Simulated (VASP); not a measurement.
# Cr2O3 (R-3c) in VASP: single point with PBE

Aim: the single point of Cr2O3 with PBE.

Everything below comes from runs of VASP 6.6.1. Logs are shortened: lines on timing, memory, paths and dates and some standing lists are left out, and cuts for length are marked.

### Step 1. The cell of the first run

It takes space group R-3c (No. 167, trigonal). The conventional cell has a = 4.937 Å, b = 4.937 Å, c = 13.530 Å, α = 90.00°, β = 90.00°, γ = 120.00°. Within 2.7 Å of Cr (site symmetry 3) lie 6 O at 1.96 to 2.01 Å and 1 Cr at 2.64 Å. O (site symmetry 2) has 4 Cr at 1.96 to 2.01 Å and 12 O at 2.62 to 2.97 Å within 3.0 Å.

### Step 2. Single point, PBE, collinear spin, ferromagnetic start

Contents of INCAR:

```
PREC = Accurate ; ENCUT = 600
EDIFF = 1E-6 ; ISMEAR = 0
SIGMA = 0.1 ; LREAL = F
LASPH = T ; NELM = 200
ALGO = Normal ; ISIF = 2
LWAVE = F ; LCHARG = F
ISPIN = 2 ; MAGMOM = 3 3 3 3 0 0 0 0 0 0
LORBIT = 11 ; LMAXMIX = 4
GGA = PE ; NBANDS = 57
GGA_COMPAT = F
```

Contents of KPOINTS:

```
Automatic mesh
0
Gamma
  4 4 4
```

Contents of POSCAR:

```
Cr2O3
1.0
    2.4685512900      1.4252187500      4.5100000000
   -2.4685512900      1.4252187500      4.5100000000
    0.0000000000     -2.8504375100      4.5100000000
Cr O
4 6
Direct
    0.8475000000      0.8475000000      0.8475000000
    0.6525000000      0.6525000000      0.6525000000
    0.1525000000      0.1525000000      0.1525000000
    0.3475000000      0.3475000000      0.3475000000
    0.0559000000      0.4441000000      0.7500000000
    0.7500000000      0.0559000000      0.4441000000
    0.4441000000      0.7500000000      0.0559000000
    0.9441000000      0.5559000000      0.2500000000
    0.2500000000      0.9441000000      0.5559000000
    0.5559000000      0.2500000000      0.9441000000
```

Potentials or basis: VASP PAW PBE potentials, release 64 (Cr_pv, O).

Launch:

```console
cat potpaw_PBE.64/Cr_pv/POTCAR potpaw_PBE.64/O/POTCAR > POTCAR
mpirun -np 1 vasp_std > vasp.out
```

OUTCAR:

```text
PREC = Accurate
   ENCUT = 600
   EDIFF = 1E-6
   ISMEAR = 0
   LREAL = F
   LASPH = T
   NELM = 200
   ISIF = 2
   ISPIN = 2
   LORBIT = 11
   GGA = PE

 ion  position               nearest neighbor table
   1  0.847  0.847  0.847-  10 1.96   9 1.96   8 1.96   5 2.01   7 2.01   6 2.01   2 2.64   3 2.88
                             3 2.88   3 2.88
   2  0.653  0.653  0.653-   9 1.96  10 1.96   8 1.96   5 2.01   6 2.01   7 2.01   1 2.64   4 2.88
                             4 2.88   4 2.88
   3  0.153  0.153  0.153-   7 1.96   6 1.96   5 1.96   8 2.01  10 2.01   9 2.01   4 2.64   1 2.88
                             1 2.88   1 2.88
   4  0.347  0.347  0.347-   6 1.96   7 1.96   5 1.96   8 2.01   9 2.01  10 2.01   3 2.64   2 2.88
                             2 2.88   2 2.88
   5  0.056  0.444  0.750-   3 1.96   4 1.96   1 2.01   2 2.01
   6  0.750  0.056  0.444-   4 1.96   3 1.96   2 2.01   1 2.01
   7  0.444  0.750  0.056-   3 1.96   4 1.96   1 2.01   2 2.01
   8  0.944  0.556  0.250-   1 1.96   2 1.96   3 2.01   4 2.01
   9  0.250  0.944  0.556-   2 1.96   1 1.96   4 2.01   3 2.01
  10  0.556  0.250  0.944-   1 1.96   2 1.96   3 2.01   4 2.01

  LATTYP: Found a trigonal (rhomboedric) cell.
 ALAT       =     5.3352688739
 COS(alpha) =     0.5718443448

  Lattice vectors:

 A1 = (   2.4685512900,   1.4252187500,   4.5100000000)
 A2 = (  -2.4685512900,   1.4252187500,   4.5100000000)
 A3 = (   0.0000000000,  -2.8504375100,   4.5100000000)

Analysis of symmetry for initial positions (statically):
=====================================================================
 Subroutine PRICEL returns:
 Original cell was already a primitive cell.

 Routine SETGRP: Setting up the symmetry group for a
 trigonal (rhombohedral) supercell.

 Subroutine GETGRP returns: Found 12 space group operations
 (whereof  6 operations were pure point group operations)
 out of a pool of 12 trial point group operations.

The static configuration has the point symmetry S_6 .
 The point group associated with its full space group is D_3d.

Analysis of symmetry for dynamics (positions and initial velocities):
=====================================================================
 Subroutine PRICEL returns:
 Original cell was already a primitive cell.

 Routine SETGRP: Setting up the symmetry group for a
 trigonal (rhombohedral) supercell.

 Subroutine GETGRP returns: Found 12 space group operations
 (whereof  6 operations were pure point group operations)
 out of a pool of 12 trial point group operations.

The dynamic configuration has the point symmetry S_6 .
 The point group associated with its full space group is D_3d.

Analysis of structural, dynamic, and magnetic symmetry:
=====================================================================
 Subroutine PRICEL returns:
 Original cell was already a primitive cell.

 Routine SETGRP: Setting up the symmetry group for a
 trigonal (rhombohedral) supercell.

 Subroutine GETGRP returns: Found 12 space group operations
 (whereof  6 operations were pure point group operations)
 out of a pool of 12 trial point group operations.

The overall configuration has the point symmetry S_6 .
 The point group associated with its full space group is D_3d.

 Subroutine INISYM returns: Found 12 space group operations
 (whereof  6 operations are pure point group operations),
 and found     1 'primitive' translations

----------------------------------------------------------------------------------------

                                     Primitive cell

  volume of cell :      95.2032

  direct lattice vectors                    reciprocal lattice vectors
     2.468551290  1.425218750  4.510000000     0.202547949  0.116941113  0.073909830
    -2.468551290  1.425218750  4.510000000    -0.202547949  0.116941113  0.073909830
     0.000000000 -2.850437510  4.510000000     0.000000000 -0.233882225  0.073909830

  length of vectors
     5.335268874  5.335268874  5.335268878     0.245282609  0.245282609  0.245282609

  position of ions in fractional coordinates (direct lattice)
     0.847500000  0.847500000  0.847500000
     0.652500000  0.652500000  0.652500000
     0.152500000  0.152500000  0.152500000
[... 73 lines left out ...]
   ICHARG =      2    charge: 1-file 2-atom 10-const
   ISPIN  =      2    spin polarized calculation?
   LNONCOLLINEAR =      F non collinear calculations
   LSORBIT =      F    spin-orbit coupling
   LASPH  =      T    aspherical Exc in radial PAW
   ENCUT  =  600.0 eV  44.10 Ry    6.64 a.u.  10.66 10.66 10.66*2*pi/ulx,y,z
   NELM   =    200;   NELMIN=  2; NELMDL= -5     # of ELM steps
   EDIFF  = 0.1E-05   stopping-criterion for ELM
   LREAL  =      F    real-space projection
   EDIFFG = 0.1E-04   stopping-criterion for IOM
   NSW    =      0    number of steps for IOM
   IBRION =     -1    ionic relax: 0-MD 1-quasi-New 2-CG
   NFREE  =      0    steps in history (QN), initial steepest desc. (CG)
   ISIF   =      2    stress and relaxation
   ISYM   =      2    0-nonsym 1-usesym 2-fastsym
   POTIM  = 0.5000    time-step for ionic-motion
   TEBEG  =    0.0;   TEEND  =   0.0 temperature during run
   PSTRESS=    0.0 pullay stress
   NELECT =      84.0000    total number of electrons
   NUPDOWN=      -1.0000    fix difference up-down
   EMIN   =  10.00;   EMAX   =-10.00  energy-range for DOS
   EFERMI =   0.00;   METHOD = LEGACY
   ISMEAR =     0;   SIGMA  =   0.10  broadening in eV -4-tet -1-fermi 0-gaus
   EFERMI_NEDOS =   21; number of points for ismear=-14 and -15
   IALGO  =     38    algorithm
   IMIX   =      4    mixing-type and parameters
     AMIX     =   0.40;   BMIX     =  1.00
     AMIX_MAG =   1.60;   BMIX_MAG =  1.00
  volume/ion in A,a.u.               =       9.52        64.25
  Fermi-wavevector in a.u.,A,eV,Ry     =   1.570185  2.967219 33.544896  2.465480
  Thomas-Fermi vector in A             =   2.671956
   LORBIT       =     11    0 simple, 1 ext, 2 COOP (PROOUT), +10 PAW based schemes
   GGA     = PE    functional components
   LHFCALC =     F    Hartree Fock is set to
   AEXX    =    0.0000 exact exchange contribution
   IVDW    =     0    specifies the selected vdW correction
   LEPSILON=     F    determine dielectric tensor
   LRPA    =     F    only Hartree local field effects (RPA)
 spin polarized calculation
 Gauss-broadening in eV      SIGMA  =   0.10
  energy-cutoff  :      600.00
  volume of cell :       95.20
 maximum number of plane-waves:      3196
 NGX is ok and might be reduce to    48

 number of electron      84.0000011 magnetization       9.8431352

 number of electron      84.0000011 magnetization      12.0001871

 Free energy of the ion-electron system (eV)
  ---------------------------------------------------
  ext. energy  EPLUGINS =         0.00000000
  ---------------------------------------------------
  free energy    TOTEN  =       -87.12259623 eV

  energy without entropy =      -87.12259512  energy(sigma->0) =      -87.12259567

 E-fermi :   7.9346     XC(G=0): -12.1610

 val. band max:        7.6748849883   @ k =   0.0000   0.0000   0.0000
 cond. band min:       8.2248618012   @ k =  -0.2500   0.2500   0.0000
 fundamental gap:      0.5499768129
 Fermi energy:         7.9346442234

 spin component 1

 k-point     1 :       0.0000    0.0000    0.0000
  band No.  band energies     occupation
      1     -37.2742      1.00000
      2     -37.2214      1.00000
      3     -37.2184      1.00000
      4     -37.2184      1.00000
      5     -37.1884      1.00000
      6     -37.1884      1.00000
[... 730 lines left out ...]
     53      10.0433      0.00000
     54      10.0433      0.00000
 Fermi energy:         7.9346442234

 spin component 2

 k-point     1 :       0.0000    0.0000    0.0000
  band No.  band energies     occupation
      1     -34.3562      1.00000
      2     -34.2873      1.00000
      3     -34.2840      1.00000
      4     -34.2840      1.00000
      5     -34.2446      1.00000
      6     -34.2446      1.00000
[... 730 lines left out ...]
     53      11.5811      0.00000
     54      11.5811      0.00000
 [bands above 54 left out]

------------------------ aborting loop because EDIFF is reached ----------------------------------------

  FORCE on cell =-STRESS in cart. coord.  units (eV):
  Direction    XX          YY          ZZ          XY          YZ          ZX
  --------------------------------------------------------------------------------------
  -------------------------------------------------------------------------------------
  Total        6.5612184      6.5612184      6.8009684      0.0000000     -0.0000000      0.0000000
  in kB      110.4189464    110.4189466    114.4537074      0.0000000     -0.0000001      0.0000000
  external PRESSURE =     111.7638668 kB  Pullay stress =       0.0000000 kB

 VOLUME and BASIS-vectors are now :
 -----------------------------------------------------------------------------
  energy-cutoff  :      600.00
  volume of cell :       95.20
      direct lattice vectors                 reciprocal lattice vectors
     2.468551290  1.425218750  4.510000000     0.202547949  0.116941113  0.073909830
    -2.468551290  1.425218750  4.510000000    -0.202547949  0.116941113  0.073909830
     0.000000000 -2.850437510  4.510000000     0.000000000 -0.233882225  0.073909830

 POSITION                                       TOTAL-FORCE (eV/Angst)
 -----------------------------------------------------------------------------------
      0.00000     -0.00000     11.46667         0.000000     -0.000000      0.691051
      0.00000     -0.00000      8.82833         0.000000      0.000000     -0.691051
      0.00000     -0.00000      2.06333         0.000000      0.000000     -0.691051
      0.00000     -0.00000      4.70167         0.000000     -0.000000      0.691051
     -0.95829     -1.42522      5.63750        -0.110950     -0.000000     -0.000000
      1.71342     -0.11730      5.63750         0.055475     -0.096086      0.000000
     -0.75513      1.54251      5.63750         0.055475      0.096086      0.000000
      0.95829      1.42522      7.89250         0.110950      0.000000      0.000000
     -1.71342      0.11730      7.89250        -0.055475      0.096086      0.000000
      0.75513     -1.54251      7.89250        -0.055475     -0.096086      0.000000
 -----------------------------------------------------------------------------------
    total drift:                                0.000000      0.000000      0.000000

  FREE ENERGIE OF THE ION-ELECTRON SYSTEM (eV)
  ---------------------------------------------------
  free  energy   TOTEN  =       -87.1225962301 eV

  energy  without entropy=      -87.1225951175  energy(sigma->0) =      -87.12259567

 total charge

# of ion       s       p       d       tot
------------------------------------------
    1        0.301   6.361   4.113  10.775
    2        0.301   6.361   4.113  10.775
    3        0.301   6.361   4.113  10.775
    4        0.301   6.361   4.113  10.775
    5        1.555   3.514   0.000   5.069
    6        1.555   3.514   0.000   5.069
    7        1.555   3.514   0.000   5.069
    8        1.555   3.514   0.000   5.069
    9        1.555   3.514   0.000   5.069
   10        1.555   3.514   0.000   5.069
--------------------------------------------------
tot         10.530  46.531  16.451  73.512

 magnetization (x)

# of ion       s       p       d       tot
------------------------------------------
    1        0.027   0.033   2.803   2.863
    2        0.027   0.033   2.803   2.863
    3        0.027   0.033   2.803   2.863
    4        0.027   0.033   2.803   2.863
    5       -0.001   0.003   0.000   0.002
    6       -0.001   0.003   0.000   0.002
    7       -0.001   0.003   0.000   0.002
    8       -0.001   0.003   0.000   0.002
    9       -0.001   0.003   0.000   0.002
   10       -0.001   0.003   0.000   0.002
--------------------------------------------------
tot          0.098   0.150  11.212  11.460
```

Run time: 6.8 min. Hardware: 1 thread of Intel Xeon 8481C, shared host; peak memory 0.45 GiB.

Results:

```
Free energy                                           : -87.1226 eV
Pressure                                              : 11.2 GPa
Largest force                                         : 0.691 eV/Å
Band gap on the k mesh                                : 0.55 eV (least direct gap 0.75 eV)
Net moment                                            : 12.00 μB per cell
Site moments                                          : Cr +2.86; O +0.00 μB
Valence electrons inside the program's atomic spheres : Cr 10.78; O 5.07
```

Forces in eV/Å, atoms in the order of the input:
```
Cr   0.000  0.000  0.691
Cr   0.000  0.000 -0.691
Cr   0.000  0.000 -0.691
Cr   0.000  0.000  0.691
O   -0.111  0.000  0.000
O    0.055 -0.096  0.000
O    0.055  0.096  0.000
O    0.111  0.000  0.000
O   -0.055  0.096  0.000
O   -0.055 -0.096  0.000
```

Caveat: the cell stands under pressure; the run started ferromagnetic, and an antiferromagnetic order may lie lower in energy.
